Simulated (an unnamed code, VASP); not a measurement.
# Te2Mo: VASP beside the unnamed code

```
Te Mo
1.0
     3.49321    0.00000    0.00000
    -1.74660    3.02521    0.00000
     0.00000    0.00000   37.51612
Te Mo
8 4
Cartesian
  -0.2404 1.7764 32.2054
  0.0000 2.0168 8.6976
  1.7466 1.0084 25.2107
  1.7466 1.0084 1.6997
  1.7466 1.0084 28.8186
  1.7466 1.0084 5.3107
  0.0000 2.0168 35.8164
  0.0000 2.0168 12.3054
  0.0000 2.0168 27.0123
  0.0000 2.0168 3.5052
  1.7466 1.0084 34.0109
  1.7466 1.0084 10.5038
```

Alike in both runs: task single point; functional PBEsol; k mesh 9 × 9 × 1; occupations gaussian, width 0.05 eV; no spin polarisation.

```csv
,VASP,unnamed code
version,VASP 6.6.1,unnamed code
potentials or method,"VASP PAW PBE potentials, release 64 (Te, Mo_sv)","scalar-relativistic, plane waves, PAW"
plane-wave cutoff (eV),520,420
valence electrons in the cell,104,184
```

```csv
,VASP,unnamed code,unnamed code less VASP
gap on the k mesh at the Fermi level (eV),0.86,0.87,+0.007
least direct gap on the mesh (eV),1.08,1.08,0.000
rms of the force components (eV/Å),0.684,0.683,-0.0009
```

VASP's potentials were made for PBE, not for PBEsol, and the unnamed code warns of the same on its side. Atom by atom the forces differ by 0.014 eV/Å (rms over components). VASP's potentials hold 104 valence electrons a cell and the unnamed code's 184, so a difference there can come from the potentials and not from the codes.

Neither program's run includes spin-orbit coupling.

Time and hardware:

|  | VASP | unnamed code |
| --- | --- | --- |
| wall time | not given | 60 s |
| run on | 4 cores (one MPI rank each) | 4 threads |
| processor | virtual AMD Turin | Intel Xeon Platinum 8259CL (Skylake/Cascade Lake) |
| launch command | `mpirun -np 4 vasp_std > vasp.out` | `dft run input.yaml --threads 4 --pin off --max-ram 8192MiB --backend cpu --events-out ev --progress --plain --runs-dir out` |

Each time is that of a single run on a host shared with other jobs, which can slow it. A time includes anything else that the run computed. The unnamed code was a development build. These times show the scale of the cost.
